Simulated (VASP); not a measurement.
A run of VASP 6.6.1 is set up as follows.

INCAR

```
PREC     = Accurate       # precision mode
ENCUT    = 600            # plane-wave cutoff, eV
EDIFF    = 1E-6           # SCF threshold, eV
ISMEAR   = 0              # smearing method
SIGMA    = 0.1            # smearing width, eV
LREAL    = False          # projectors in reciprocal space
LASPH    = True           # aspherical terms in the spheres
NELM     = 120            # most SCF steps
ALGO     = Normal         # electronic algorithm
ISIF     = 2              # what is computed and relaxed
LWAVE    = False          # write WAVECAR
LCHARG   = False          # write CHGCAR
GGA      = PE             # functional
NBANDS   = 42             # bands
GGA_COMPAT= False
```

File KPOINTS:

```
regular mesh
0
Gamma
  6 6 2
```

Contents of POSCAR:

```
Zr3TiC4
1.0
    3.2789763997      0.0000000000      0.0000000000
    0.0000000000      3.2789763997      0.0000000000
    0.0000000000      0.0000000000      9.2327636821
Zr Ti C
3 1 4
Direct
    0.0000000000      0.0000000000      0.7427312668
    0.5000000000      0.5000000000      0.0000000000
    0.0000000000      0.0000000000      0.2572687332
    0.5000000000      0.5000000000      0.5000000000
    0.0000000000      0.0000000000      0.0000000000
    0.5000000000      0.5000000000      0.2602943018
    0.0000000000      0.0000000000      0.5000000000
    0.5000000000      0.5000000000      0.7397056982
```

Potentials or basis: VASP PAW PBE potentials, release 64 (Zr_sv, Ti_sv, C).

Run with:

```sh
$ cat potpaw_PBE.64/Zr_sv/POTCAR potpaw_PBE.64/Ti_sv/POTCAR potpaw_PBE.64/C/POTCAR > POTCAR
$ mpirun -np 1 vasp_std > vasp.out
```

Estimate the largest force.

0.028 eV/Å.

What does it give for the pressure?

0.2 GPa.

What does it give for the band gap on the k mesh?

Zero (bands 32 and 33 overlap by 0.33 eV).

Forces in eV/Å, atoms in the order of the input:
```
Zr   0.000  0.000 -0.018
Zr   0.000  0.000  0.000
Zr   0.000  0.000  0.018
Ti   0.000  0.000  0.000
C    0.000  0.000  0.000
C    0.000  0.000 -0.028
C    0.000  0.000  0.000
C    0.000  0.000  0.028
```

Run time: the PBE single point behind this (8 atoms in its input) took 1.9 min on one MPI rank of virtual AMD Turin. The host was shared, so the time is rough.
